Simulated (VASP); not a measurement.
Hg:

```xyz
1
Lattice="-1.8767 1.8767 1.9168 1.8767 -1.8767 1.9168 1.8767 1.8767 -1.9168" Properties=species:S:1:pos:R:3 pbc="T T T"
Hg    0.0000    0.0000    1.9168
```

* Program: VASP 6.6.1
* Task: relaxation of cell and atoms
* Functional: PBEsol
* Potentials or basis: VASP PAW PBE potentials, release 64 (Hg)
* Cutoff: 600 eV
* k mesh: 16 × 16 × 16
* Occupations: gaussian, width 0.1 eV
* Spin: no spin polarisation

At the start: pressure -2.5 GPa; volume 27.01 Å³/atom.

Q: How do energy, volume and symmetry change on relaxing?

A: Over 12 steps the energy falls by 27.1 meV/atom and the volume is 24.17 Å³/atom (-10.5 %); space group Im-3m (No. 229, to 0.1 Å) before and after.

Step by step:
| step | energy change (eV) | largest force (eV/Å) | pressure (GPa) | volume (Å³) |
| --- | --- | --- | --- | --- |
| 1 | 0.0000 | 0.0000 | -2.52 | 27.01 |
| 2 | -0.0209 | 0.0000 | -1.47 | 25.38 |
| 3 | -0.0268 | 0.0000 | 0.02 | 24.18 |
| 4 | -0.0267 | 0.0000 | -0.07 | 24.24 |
| 5 | -0.0268 | 0.0000 | -0.06 | 24.23 |
| 6 | -0.0269 | 0.0000 | -0.08 | 24.21 |
| 7 | -0.0271 | 0.0000 | 0.02 | 24.16 |
| 8 | -0.0269 | 0.0000 | 0.18 | 24.07 |
| 9 | -0.0271 | 0.0000 | 0.04 | 24.13 |
| 10 | -0.0271 | 0.0000 | 0.07 | 24.13 |
| 11 | -0.0271 | 0.0000 | -0.16 | 24.26 |
| 12 | -0.0271 | 0.0000 | 0.02 | 24.17 |

Final structure:
```cif
data_structure
_symmetry_space_group_name_H-M 'P 1'
_symmetry_Int_Tables_number 1
_cell_length_a 3.1546
_cell_length_b 3.1546
_cell_length_c 3.1546
_cell_angle_alpha 109.444
_cell_angle_beta 109.444
_cell_angle_gamma 109.526
_cell_volume 24.17
loop_
_atom_site_label
_atom_site_type_symbol
_atom_site_fract_x
_atom_site_fract_y
_atom_site_fract_z
_atom_site_occupancy
Hg1 Hg 0.50000 0.50000 0.00000 1
```

Caveat: the PAW data sets were made with another functional, which shifts forces and pressure a little.

Cost: the PBEsol cell relaxation behind this needed 5.1 min on one MPI rank of AMD EPYC 9R45 (Zen 5). Command: `mpirun -np 1 vasp_std > vasp.out`. The host was shared, so the time is rough.
